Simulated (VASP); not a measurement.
# Mg3Sb2 (P-3m1) in VASP: notebook

The runs below take Mg3Sb2 through relaxation of shape and atoms at fixed volume, with r2SCAN.

All numbers are computed with VASP 6.6.1; they aren't measurements. Logs are shortened: lines on timing, memory, paths and dates and some standing lists are left out, and cuts for length are marked.

### 1 The cell of the first run

It takes space group P-3m1 (No. 164, trigonal). The conventional cell has a = 4.599 Å, b = 4.599 Å, c = 7.290 Å, α = 90.00°, β = 90.00°, γ = 120.00°. Within 3.7 Å of Sb (site symmetry 3m) lie 7 Mg at 2.84 to 3.14 Å. Mg (site symmetry -3m) has 6 Sb at 3.14 Å and 6 Mg at 3.77 Å within 4.1 Å. Within 3.8 Å of Mg (site symmetry 3m) lie 4 Sb at 2.84 to 2.95 Å and 6 Mg at 3.29 to 3.77 Å.

### 2 Relaxation of shape and atoms at fixed volume, r2SCAN (26.71 Å³/atom)

Contents of POSCAR:

```
Mg3Sb2
1.0
    4.5990476497      0.0000000000      0.0000000000
   -2.2995238249      3.9828920979      0.0000000000
    0.0000000000      0.0000000000      7.2896258639
Sb Mg
2 3
Direct
    0.3333333333      0.6666666667      0.2288398273
    0.6666666667      0.3333333333      0.7711601727
    0.0000000000      0.0000000000      0.0000000000
    0.3333333333      0.6666666667      0.6336972844
    0.6666666667      0.3333333333      0.3663027156
```

Contents of INCAR.step1:

```
SYSTEM = Mg3Sb2
PREC = Accurate ; ENCUT = 660
ISMEAR = 0 ; SIGMA = 0.05
LREAL = .FALSE. ; LASPH = .TRUE.
NELM = 120 ; GGA = PE
ALGO = Normal ; EDIFF = 1E-5
LWAVE = .TRUE. ; LCHARG = .FALSE.
GGA_COMPAT = .FALSE. ; IBRION = 2
ISIF = 3 ; EDIFFG = -0.005
NELMIN = 4 ; NSW = 100
```

Contents of INCAR.step2:

```
SYSTEM = Mg3Sb2
PREC = Accurate ; ENCUT = 660
EDIFF = 1E-7 ; ISMEAR = 0
SIGMA = 0.05 ; LREAL = .FALSE.
LASPH = .TRUE. ; NELM = 120
ALGO = Normal ; ISIF = 4
LWAVE = .FALSE. ; LCHARG = .FALSE.
METAGGA = R2SCAN ; LMIXTAU = .TRUE.
IBRION = 2 ; NSW = 60
EDIFFG = -0.01 ; ISTART = 1
GGA_COMPAT = .FALSE. ; NELMIN = 4
```

Contents of KPOINTS:

```
regular mesh
0
G
  6 6 4
  0 0 0
```

Potentials or basis: VASP PAW PBE potentials, release 64 (Sb, Mg).

The run is started by

```console
$ cat potpaw_PBE.64/Sb/POTCAR potpaw_PBE.64/Mg/POTCAR > POTCAR
$ cp INCAR.step1 INCAR
$ mpirun -np 1 vasp_std > vasp.out
$ cp INCAR.step2 INCAR
$ mpirun -np 1 vasp_std > vasp.out
```

OUTCAR:

```text
SYSTEM = Mg3Sb2
   PREC = Accurate
   ENCUT = 660
   EDIFF = 1E-7
   ISMEAR = 0
   LREAL = .FALSE.
   LASPH = .TRUE.
   NELM = 120
   ISIF = 4
   METAGGA = R2SCAN
   IBRION = 2
   NSW = 60
   EDIFFG = -0.01
   ISTART = 1
   NELMIN = 4

 ion  position               nearest neighbor table
   1  0.333  0.667  0.229-   5 2.84   5 2.84   5 2.84   4 2.95   3 3.14   3 3.14   3 3.14
   2  0.667  0.333  0.771-   4 2.84   4 2.84   4 2.84   5 2.95   3 3.14   3 3.14   3 3.14
   3  0.000  0.000  0.000-   1 3.14   2 3.14   2 3.14   1 3.14   2 3.14   1 3.14
   4  0.333  0.667  0.634-   2 2.84   2 2.84   2 2.84   1 2.95   5 3.29   5 3.29   5 3.29
   5  0.667  0.333  0.366-   1 2.84   1 2.84   1 2.84   2 2.95   4 3.29   4 3.29   4 3.29

  LATTYP: Found a hexagonal cell.
 ALAT       =     4.5990476497
 C/A-ratio  =     1.5850294276

  Lattice vectors:

 A1 = (   4.5990476497,   0.0000000000,   0.0000000000)
 A2 = (  -2.2995238249,   3.9828920979,   0.0000000000)
 A3 = (   0.0000000000,   0.0000000000,   7.2896258639)

Analysis of symmetry for initial positions (statically):
=====================================================================
 Subroutine PRICEL returns:
 Original cell was already a primitive cell.

 Routine SETGRP: Setting up the symmetry group for a
 hexagonal supercell.

 Subroutine GETGRP returns: Found 12 space group operations
 (whereof 12 operations were pure point group operations)
 out of a pool of 24 trial point group operations.

The static configuration has the point symmetry D_3d.

Analysis of symmetry for dynamics (positions and initial velocities):
=====================================================================
 Subroutine PRICEL returns:
 Original cell was already a primitive cell.

 Routine SETGRP: Setting up the symmetry group for a
 hexagonal supercell.

 Subroutine GETGRP returns: Found 12 space group operations
 (whereof 12 operations were pure point group operations)
 out of a pool of 24 trial point group operations.

The dynamic configuration has the point symmetry D_3d.

 Subroutine INISYM returns: Found 12 space group operations
 (whereof 12 operations are pure point group operations),
 and found     1 'primitive' translations

----------------------------------------------------------------------------------------

                                     Primitive cell

  volume of cell :     133.5278

  direct lattice vectors                    reciprocal lattice vectors
     4.599047650  0.000000000  0.000000000     0.217436321  0.125536918  0.000000000
    -2.299523825  3.982892098  0.000000000     0.000000000  0.251073837  0.000000000
     0.000000000  0.000000000  7.289625864     0.000000000  0.000000000  0.137181252

  length of vectors
     4.599047650  4.599047650  7.289625864     0.251073837  0.251073837  0.137181252

  position of ions in fractional coordinates (direct lattice)
     0.333333333  0.666666667  0.228839827
     0.666666667  0.333333333  0.771160173
     0.000000000  0.000000000  0.000000000
     0.333333333  0.666666667  0.633697284
     0.666666667  0.333333333  0.366302716

  ion indices of the primitive-cell ions
   primitive index   ion index
                 1           1
                 2           2
                 3           3
                 4           4
                 5           5

----------------------------------------------------------------------------------------

 KPOINTS: regular mesh

Automatic generation of k-mesh.
 Grid dimensions read from file:
 generate k-points for:    6    6    4

 Generating k-lattice:

  Cartesian coordinates                     Fractional coordinates (reciprocal lattice)
     0.036239387  0.020922820  0.000000000     0.166666667 -0.000000000  0.000000000
     0.000000000  0.041845639  0.000000000     0.000000000  0.166666667  0.000000000
     0.000000000  0.000000000  0.034295313     0.000000000  0.000000000  0.250000000

  Length of vectors
     0.041845639  0.041845639  0.034295313

  Shift w.r.t. Gamma in fractional coordinates (k-lattice)
     0.000000000  0.000000000  0.000000000

 Subroutine IBZKPT returns following result:
 ===========================================

 Found     24 irreducible k-points:

 Following reciprocal coordinates:
            Coordinates               Weight
  0.000000  0.000000  0.000000      1.000000
  0.166667 -0.000000  0.000000      6.000000
  0.333333  0.000000  0.000000      6.000000
  0.500000  0.000000  0.000000      3.000000
  0.166667  0.166667  0.000000      6.000000
  0.333333  0.166667  0.000000     12.000000
[... 16 lines left out ...]
  0.333333  0.166667  0.500000     12.000000
  0.333333  0.333333  0.500000      2.000000
   k-points           NKPTS =     24   k-points in BZ     NKDIM =     24   number of bands    NBANDS=     12
   number of dos      NEDOS =    301   number of ions     NIONS =      5
   total plane-waves  NPLWV = 102400
   dimension x,y,z NGX =    40 NGY =   40 NGZ =   64
   dimension x,y,z NGXF=    80 NGYF=   80 NGZF=  128
   ions per type =               2   3
   NGX,Y,Z   is equivalent  to a cutoff of  14.46, 14.46, 14.60 a.u.
   NGXF,Y,Z  is equivalent  to a cutoff of  28.92, 28.92, 29.19 a.u.
 SYSTEM =  Mg3Sb2
   PREC   = accura    normal or accurate (medium, high low for compatibility)
   ISTART =      1    job   : 0-new  1-cont  2-samecut
   ICHARG =      0    charge: 1-file 2-atom 10-const
   ISPIN  =      1    spin polarized calculation?
   LNONCOLLINEAR =      F non collinear calculations
   LSORBIT =      F    spin-orbit coupling
   LASPH  =      T    aspherical Exc in radial PAW
   ENCUT  =  660.0 eV  48.51 Ry    6.96 a.u.   9.63  9.63 15.27*2*pi/ulx,y,z
   NELM   =    120;   NELMIN=  4; NELMDL=  0     # of ELM steps
   EDIFF  = 0.1E-06   stopping-criterion for ELM
   LREAL  =      F    real-space projection
   EDIFFG = -.1E-01   stopping-criterion for IOM
   NSW    =     60    number of steps for IOM
   IBRION =      2    ionic relax: 0-MD 1-quasi-New 2-CG
   NFREE  =      1    steps in history (QN), initial steepest desc. (CG)
   ISIF   =      4    stress and relaxation
   ISYM   =      2    0-nonsym 1-usesym 2-fastsym
   POTIM  = 0.5000    time-step for ionic-motion
   TEBEG  =    0.0;   TEEND  =   0.0 temperature during run
   PSTRESS=    0.0 pullay stress
   NELECT =      16.0000    total number of electrons
   NUPDOWN=      -1.0000    fix difference up-down
   EMIN   =  10.00;   EMAX   =-10.00  energy-range for DOS
   EFERMI =   0.00;   METHOD = LEGACY
   ISMEAR =     0;   SIGMA  =   0.05  broadening in eV -4-tet -1-fermi 0-gaus
   EFERMI_NEDOS =   21; number of points for ismear=-14 and -15
   IALGO  =     38    algorithm
   IMIX   =      4    mixing-type and parameters
     AMIX     =   0.40;   BMIX     =  1.00
     AMIX_MAG =   1.60;   BMIX_MAG =  1.00
  volume/ion in A,a.u.               =      26.71       180.22
  Fermi-wavevector in a.u.,A,eV,Ry     =   0.807094  1.525187  8.862851  0.651401
  Thomas-Fermi vector in A             =   1.915649
   LORBIT       =      0    0 simple, 1 ext, 2 COOP (PROOUT), +10 PAW based schemes
   METAGGA = R2SCAN    functional components
   LHFCALC =     F    Hartree Fock is set to
   AEXX    =    0.0000 exact exchange contribution
   IVDW    =     0    specifies the selected vdW correction
   LEPSILON=     F    determine dielectric tensor
   LRPA    =     F    only Hartree local field effects (RPA)
 conjugate gradient relaxation of ions
 non-spin polarized calculation
 Gauss-broadening in eV      SIGMA  =   0.05
  energy-cutoff  :      660.00
  volume of cell :      133.53
 maximum number of plane-waves:      5185
 NGX is ok and might be reduce to    40

--------------------------------------- Ionic step        1  -------------------------------------------

 number of electron      16.0000000 magnetization

 Free energy of the ion-electron system (eV)
  ---------------------------------------------------
  ext. energy  EPLUGINS =         0.00000000
  ---------------------------------------------------
  free energy    TOTEN  =       -66.24545769 eV

  energy without entropy =      -66.24545769  energy(sigma->0) =      -66.24545769

------------------------ aborting loop because EDIFF is reached ----------------------------------------

  FORCE on cell =-STRESS in cart. coord.  units (eV):
  Direction    XX          YY          ZZ          XY          YZ          ZX
  --------------------------------------------------------------------------------------
  -------------------------------------------------------------------------------------
  Total       -0.7926871     -0.7926871     -0.7285968      0.0000000      0.0000000     -0.0000000
  in kB       -9.5113171     -9.5113171     -8.7423094      0.0000000      0.0000000     -0.0000000
  external PRESSURE =      -9.2549812 kB  Pullay stress =       0.0000000 kB
[... 102 lines left out ...]
  energy  without entropy=      -66.2456249817  energy(sigma->0) =      -66.24562498

--------------------------------------- Ionic step        4  -------------------------------------------

 number of electron      16.0000000 magnetization

 Free energy of the ion-electron system (eV)
  ---------------------------------------------------
  ext. energy  EPLUGINS =         0.00000000
  ---------------------------------------------------
  free energy    TOTEN  =       -66.24563310 eV

  energy without entropy =      -66.24563310  energy(sigma->0) =      -66.24563310

 E-fermi :   4.3816     XC(G=0):  -9.1004

 val. band max:        4.1735545789   @ k =   0.0000   0.0000   0.0000
 cond. band min:       4.7669555164   @ k =   0.3333   0.3333   0.0000
 fundamental gap:      0.5934009375
 Fermi energy:         4.3815889643

 k-point     1 :       0.0000    0.0000    0.0000
  band No.  band energies     occupation
      1      -6.3932      2.00000
      2      -5.1389      2.00000
      3      -0.7595      2.00000
      4       3.0695      2.00000
      5       3.0695      2.00000
      6       3.7862      2.00000
      7       3.7862      2.00000
      8       4.1736      2.00000
      9       5.8659      0.00000
     10       5.9393      0.00000
     11       7.6055      0.00000
     12       7.6055      0.00000
[... 375 lines left out ...]
  FREE ENERGIE OF THE ION-ELECTRON SYSTEM (eV)
  ---------------------------------------------------
  free  energy   TOTEN  =       -66.2456330958 eV

  energy  without entropy=      -66.2456330958  energy(sigma->0) =      -66.24563310

 reached required accuracy - stopping structural energy minimisation
```

Wall time 23 min (1 thread of Oxide Virtual Turin-like, shared host); peak memory 0.35 GiB.

What came out:

- Free energy: -66.2456 eV
- Energy gained by relaxing: 0.0 meV/atom
- Ionic steps: 4
- Pressure after relaxing: -0.9 GPa
- Largest force after relaxing: 0.005 eV/Å
- Band gap on the k mesh: 0.59 eV (least direct gap 1.69 eV)

Forces on the atoms (eV/Å):
```
Sb   0.000  0.000 -0.005
Sb   0.000  0.000  0.005
Mg   0.000  0.000  0.000
Mg   0.000  0.000 -0.002
Mg   0.000  0.000  0.002
```

Step by step:
```
step  energy change (eV)  largest force (eV/Å)  pressure (GPa)  volume (Å³)
   1              0.0000                0.0309           -0.93       133.53
   2             -0.0001                0.0221           -0.92       133.53
   3             -0.0002                0.0128           -0.90       133.53
   4             -0.0002                0.0049           -0.88       133.53
```

Final structure:
```xyz
5
Lattice="4.5952 0.0000 0.0000 -2.2976 3.9796 0.0000 0.0000 0.0000 7.3018" Properties=species:S:1:pos:R:3 pbc="T T T"
Sb    0.0000    2.6530    1.6770
Sb    2.2976    1.3265    5.6248
Mg   -2.2976    3.9796    0.0000
Mg    0.0000    2.6530    4.6268
Mg    2.2976    1.3265    2.6750
```

Caveat: semilocal functionals underestimate gaps, and a narrow one can read as zero; the PAW data sets were made with another functional, which shifts forces and pressure a little; spin-orbit coupling is left out, which moves the levels of the heavy elements. A k mesh can miss the band edges.

### 3 Relaxation of shape and atoms at fixed volume, r2SCAN (27.23 Å³/atom)

This run uses another cell than the first one, of 27.23 Å³/atom.

Contents of POSCAR:

```
Mg3Sb2
1.0
    4.6274368983      0.0000000000      0.0000000000
   -2.3137184492      4.0074779083      0.0000000000
    0.0000000000      0.0000000000      7.3416421904
Sb Mg
2 3
Direct
    0.3333333333      0.6666666667      0.2297789779
    0.6666666667      0.3333333333      0.7702210221
    0.0000000000      0.0000000000      0.0000000000
    0.3333333333      0.6666666667      0.6338146653
    0.6666666667      0.3333333333      0.3661853347
```

Contents of INCAR.step1:

```
  PREC = Accurate
  ENCUT = 660
  ISMEAR = 0
  SIGMA = 0.05
  LREAL = False
  LASPH = True
  NELM = 120
  GGA = PE
  ALGO = Normal
  EDIFF = 1E-5
  LWAVE = True
  LCHARG = False
  GGA_COMPAT = False
  IBRION = 2
  ISIF = 3
  EDIFFG = -0.005
  NELMIN = 4
  NSW = 100
```

Contents of INCAR.step2:

```
  PREC = Accurate
  ENCUT = 660
  EDIFF = 1E-7
  ISMEAR = 0
  SIGMA = 0.05
  LREAL = False
  LASPH = True
  NELM = 120
  ALGO = Normal
  ISIF = 4
  LWAVE = False
  LCHARG = False
  METAGGA = R2SCAN
  LMIXTAU = True
  IBRION = 2
  NSW = 60
  EDIFFG = -0.01
  ISTART = 1
  GGA_COMPAT = False
  NELMIN = 4
```

Contents of KPOINTS:

```
Automatic mesh
0
Gamma
  6 6 4
```

Potentials or basis: VASP PAW PBE potentials, release 64 (Sb, Mg).

The run is started by

```console
$ cat potpaw_PBE.64/Sb/POTCAR potpaw_PBE.64/Mg/POTCAR > POTCAR
$ cp INCAR.step1 INCAR
$ mpirun -np 1 vasp_std > vasp.out
$ cp INCAR.step2 INCAR
$ mpirun -np 1 vasp_std > vasp.out
```

OUTCAR:

```text
PREC = Accurate
   ENCUT = 660
   EDIFF = 1E-7
   ISMEAR = 0
   LREAL = False
   LASPH = True
   NELM = 120
   ISIF = 4
   METAGGA = R2SCAN
   IBRION = 2
   NSW = 60
   EDIFFG = -0.01
   ISTART = 1
   NELMIN = 4

 ion  position               nearest neighbor table
   1  0.333  0.667  0.230-   5 2.85   5 2.85   5 2.85   4 2.97   3 3.16   3 3.16   3 3.16
   2  0.667  0.333  0.770-   4 2.85   4 2.85   4 2.85   5 2.97   3 3.16   3 3.16   3 3.16
   3  0.000  0.000  0.000-   1 3.16   2 3.16   1 3.16   2 3.16   2 3.16   1 3.16
   4  0.333  0.667  0.634-   2 2.85   2 2.85   2 2.85   1 2.97   5 3.32   5 3.32   5 3.32
   5  0.667  0.333  0.366-   1 2.85   1 2.85   1 2.85   2 2.97   4 3.32   4 3.32   4 3.32

  LATTYP: Found a hexagonal cell.
 ALAT       =     4.6274368983
 C/A-ratio  =     1.5865461489

  Lattice vectors:

 A1 = (   4.6274368983,   0.0000000000,   0.0000000000)
 A2 = (  -2.3137184492,   4.0074779083,   0.0000000000)
[... 192 lines left out ...]
  in kB      -17.5899078    -17.5899078    -16.5550800      0.0000000      0.0000000      0.0000000
  external PRESSURE =     -17.2449652 kB  Pullay stress =       0.0000000 kB
[... 104 lines left out ...]
--------------------------------------- Ionic step        4  -------------------------------------------

 number of electron      16.0000000 magnetization

 Free energy of the ion-electron system (eV)
  ---------------------------------------------------
  ext. energy  EPLUGINS =         0.00000000
  ---------------------------------------------------
  free energy    TOTEN  =       -66.22447810 eV

  energy without entropy =      -66.22447810  energy(sigma->0) =      -66.22447810

 E-fermi :   4.2118     XC(G=0):  -9.0251

 val. band max:        4.0045251802   @ k =   0.0000   0.0000   0.0000
 cond. band min:       4.6194758945   @ k =   0.3333   0.3333   0.0000
 fundamental gap:      0.6149507143
 Fermi energy:         4.2118076594

 k-point     1 :       0.0000    0.0000    0.0000
  band No.  band energies     occupation
      1      -6.4503      2.00000
      2      -5.2439      2.00000
      3      -0.8293      2.00000
      4       2.9366      2.00000
      5       2.9366      2.00000
      6       3.6354      2.00000
      7       3.6354      2.00000
      8       4.0045      2.00000
      9       5.5985      0.00000
     10       5.7462      0.00000
     11       7.4386      0.00000
     12       7.4386      0.00000
[... 375 lines left out ...]
  FREE ENERGIE OF THE ION-ELECTRON SYSTEM (eV)
  ---------------------------------------------------
  free  energy   TOTEN  =       -66.2244780951 eV

  energy  without entropy=      -66.2244780951  energy(sigma->0) =      -66.22447810

 reached required accuracy - stopping structural energy minimisation
```

OSZICAR.step1:

```text
N       E                     dE             d eps       ncg     rms          rms(c)
DAV:   1     0.590469929114E+02    0.59047E+02   -0.60491E+03   576   0.122E+03
DAV:   2    -0.959437518322E+01   -0.68641E+02   -0.64021E+02   680   0.153E+02
DAV:   3    -0.151003138996E+02   -0.55059E+01   -0.50931E+01   788   0.425E+01
DAV:   4    -0.152426673415E+02   -0.14235E+00   -0.14111E+00   692   0.656E+00
[... 52 lines left out ...]
       N       E                     dE             d eps       ncg     rms          rms(c)
DAV:   1    -0.146347487589E+02   -0.47447E-04   -0.77799E-04   592   0.175E-01    0.165E-02
DAV:   2    -0.146347350053E+02    0.13754E-04   -0.43626E-05   644   0.426E-02    0.110E-02
DAV:   3    -0.146347317998E+02    0.32055E-05   -0.15032E-05   320   0.191E-02    0.266E-03
DAV:   4    -0.146347322615E+02   -0.46176E-06   -0.14134E-06   308   0.837E-03
   9 F= -.14634732E+02 E0= -.14634731E+02  d E =-.312994E-04
```

Wall time 17 min (1 thread of Oxide Virtual Turin-like, shared host); peak memory 0.35 GiB.

Results:

| Item | Value |
| --- | --- |
| Free energy | -66.2245 eV |
| Energy gained by relaxing | 0.1 meV/atom |
| Ionic steps | 4 |
| Pressure after relaxing | -1.7 GPa |
| Largest force after relaxing | 0.007 eV/Å |
| Band gap on the k mesh | 0.61 eV (least direct gap 1.59 eV) |

Forces on the atoms (eV/Å):
```
Sb   0.000  0.000  0.007
Sb   0.000  0.000 -0.007
Mg   0.000  0.000  0.000
Mg   0.000  0.000 -0.003
Mg   0.000  0.000  0.003
```

The path:
| step | energy change (eV) | largest force (eV/Å) | pressure (GPa) | volume (Å³) |
| --- | --- | --- | --- | --- |
| 1 | 0.0000 | 0.0376 | -1.72 | 136.15 |
| 2 | -0.0002 | 0.0272 | -1.71 | 136.15 |
| 3 | -0.0003 | 0.0114 | -1.69 | 136.15 |
| 4 | -0.0003 | 0.0066 | -1.69 | 136.15 |

Final structure:
```
Sb Mg
1.0
     4.62345    0.00000    0.00000
    -2.31173    4.00403    0.00000
     0.00000    0.00000    7.35430
Sb Mg
2 3
Direct
  0.33333 0.66667 0.23053
  0.66667 0.33333 0.76947
  0.00000 0.00000 0.00000
  0.33333 0.66667 0.63379
  0.66667 0.33333 0.36621
```

Caveat: semilocal functionals underestimate gaps, and a narrow one can read as zero; the PAW data sets were made with another functional, which shifts forces and pressure a little; spin-orbit coupling is left out, which moves the levels of the heavy elements. A k mesh can miss the band edges.
